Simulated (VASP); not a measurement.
Write the native input for VASP 6.6.1 that does the following.

| Quantity | Value |
| --- | --- |
| Task | single point |
| Functional | PBE |
| Potentials or basis | VASP PAW PBE potentials, release 64 (Al, W_sv) |
| Cutoff | 500 eV |
| k mesh | 4 × 4 × 3 |
| Occupations | gaussian, width 0.2 eV |
| Spin | no spin polarisation |
| Dipole correction | no |
| Further INCAR settings | ALGO = Normal; EDIFF = 1e-06; NBANDS = 32 |

The structure of Al2W3 lies in POSCAR:

```
Al2W3
1.0
    3.6887409245      0.0000000000      0.0000000000
    0.0000000000      3.6887409245      0.0000000000
    0.0000000000      0.0000000000      6.9256633735
Al W
2 3
Direct
    0.5000000000      0.5000000000      0.3351713340
    0.0000000000      0.0000000000      0.6792672037
    0.5000000000      0.0000000000      0.0288678745
    0.0000000000      0.5000000000      0.0288678745
    0.5000000000      0.5000000000      0.7149989132
```

The cell was generated, and may not be a known phase.

The input as run:

INCAR

```
PREC = Accurate ; ENCUT = 500
EDIFF = 1E-6 ; ISMEAR = 0
SIGMA = 0.2 ; LREAL = F
LASPH = T ; NELM = 120
ALGO = Normal ; ISIF = 2
LWAVE = F ; LCHARG = F
GGA = PE ; NBANDS = 32
GGA_COMPAT = F
```

KPOINTS

```
regular mesh
0
Gamma
  4 4 3
```

Potentials or basis: VASP PAW PBE potentials, release 64 (Al, W_sv).

The run is started by

```bash
$ cat potpaw_PBE.64/Al/POTCAR potpaw_PBE.64/W_sv/POTCAR > POTCAR
$ mpirun -np 1 vasp_std > vasp.out
```

Results of the run:

```
Pressure               : 0.4 GPa
Largest force          : 0.023 eV/Å
Band gap on the k mesh : zero (bands 24 and 25 overlap by 0.78 eV)
```

Caveat: the k points lie up to 0.43 Å⁻¹ apart, too coarse for converged energies and pressures of a metal; spin-orbit coupling is left out, which moves the levels of the heavy elements.

Run time: 35 s on 1 thread of Intel Xeon 8481C, with other jobs on the host, peak memory 0.2 GiB.
